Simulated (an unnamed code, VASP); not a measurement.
# One calculation of SmGe, two programs

File INCAR:

```
SYSTEM = SmGe
ALGO = Normal
EDIFF = 1E-6
ENCUT = 520
GGA = PE
GGA_COMPAT = .False.
ISIF = 2
ISMEAR = -1
ISPIN = 2
LASPH = .True.
LCHARG = .True.
LELF = .True.
LMAXMIX = 6
LORBIT = 11
LREAL = .False.
LVHAR = .True.
LWAVE = .False.
MAGMOM = 6 0
NBANDS = 26
NELM = 200
PREC = Accurate
SIGMA = 0.1
```

KPOINTS

```
k-points
0
Gamma
  1 1 1
  0 0 0
```

File POSCAR:

```
SmGe
1.0
   11.0000000000      0.0000000000      0.0000000000
    0.0000000000     11.0000000000      0.0000000000
    0.0000000000      0.0000000000     11.0000000000
Sm Ge
1 1
Direct
    0.4972275284      0.5020349448      0.3642683063
    0.4972275284      0.5020349448      0.6279046699
```

Input for the unnamed code:

```yaml
crystal:
  lattice:
    - [11.0, 0, 0]
    - [0, 11.0, 0]
    - [0, 0, 11.0]
  atoms:
    - { symbol: Sm, position: [0.4972275284298, 0.5020349448069, 0.3642683063032], spin: 6.0 }
    - { symbol: Ge, position: [0.4972275284298, 0.5020349448069, 0.6279046699395] }
kpoints:
  mp_grid: { grid: [1, 1, 1], shift: [0, 0, 0] }
hamiltonian:
  xc: pbe
  pseudopotentials: { kind: paw, source: dft, level: accurate }
magnetization:
  spin_polarized: true
scf:
  occupations: { method: fermi_dirac }
```

Alike in both runs: task single point; functional PBE; k mesh 1 × 1 × 1; collinear spin.

|  | VASP | unnamed code |
| --- | --- | --- |
| version | VASP 6.6.1 | unnamed-code development build |
| potentials or method | VASP PAW PBE potentials, release 64 (Sm, Ge_d), cutoff 520 eV | scalar-relativistic |
| occupations | fermi-dirac, width 0.1 eV | fermi-dirac |

|  | VASP | unnamed code | unnamed code less VASP |
| --- | --- | --- | --- |
| net moment per atom (μB) | 4.04 | 4.04 | +0.002 |
| size of the moment on the site where the two differ most (μB) | 5.85 | 5.98 | +0.134 |

Site moments also hang on the region over which each program counts them. The unnamed code's warnings: open shared shell at semilocal close.

Neither program's run includes spin-orbit coupling. Noted on VASP's run: the magnetic or orbital state may not be the lowest.
